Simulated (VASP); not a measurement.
Wanted: the native input for a VASP 6.6.1 run.

| Property | Result |
| --- | --- |
| Task | single point |
| Functional | LDA |
| Potentials or basis | VASP PAW LDA potentials, release 64 (Y_sv) |
| Cutoff | 520 eV |
| k mesh | 10 × 10 × 6 |
| Occupations | gaussian, width 0.3 eV |
| Spin | no spin polarisation |
| Dipole correction | no |
| Further INCAR settings | ALGO = Normal; EDIFF = 1e-07; NBANDS = 18 |

The structure of Y lies in POSCAR:

```
Y
1.0
    3.5392700426      0.0000000000      0.0000000000
   -1.7696350213      3.0650977678      0.0000000000
    0.0000000000      0.0000000000      5.5248319794
Y
2
Direct
    0.3333333333      0.6666666667      0.2500000000
    0.6666666667      0.3333333333      0.7500000000
```

One way to write it, as run:

INCAR

```
ALGO     = Normal         # electronic algorithm
EDIFF    = 1E-7           # SCF threshold, eV
ENCUT    = 520            # plane-wave cutoff, eV
ISIF     = 2              # what is computed and relaxed
ISMEAR   = 0              # smearing method
LASPH    = T              # aspherical terms in the spheres
LCHARG   = F              # write CHGCAR
LREAL    = F              # projectors in reciprocal space
LWAVE    = F              # write WAVECAR
NBANDS   = 18             # bands
NELM     = 80             # most SCF steps
PREC     = Accurate       # precision mode
SIGMA    = 0.3            # smearing width, eV
```

KPOINTS

```
k-points
0
Gamma
  10 10 6
```

Potentials or basis: VASP PAW LDA potentials, release 64 (Y_sv).

Command:

```bash
$ cat potpaw_LDA.64/Y_sv/POTCAR > POTCAR
$ mpirun -np 1 vasp_std > vasp.out
```

Results of the run:

```
Pressure               : -0.1 GPa
Band gap on the k mesh : zero (bands 11 and 12 overlap by 1.76 eV)
```

Caveat: so wide a smearing shifts energies and pressures.

Wall time 42 s on 1 thread of Intel Xeon 8481C, with other jobs on the host, peak memory 0.2 GiB.
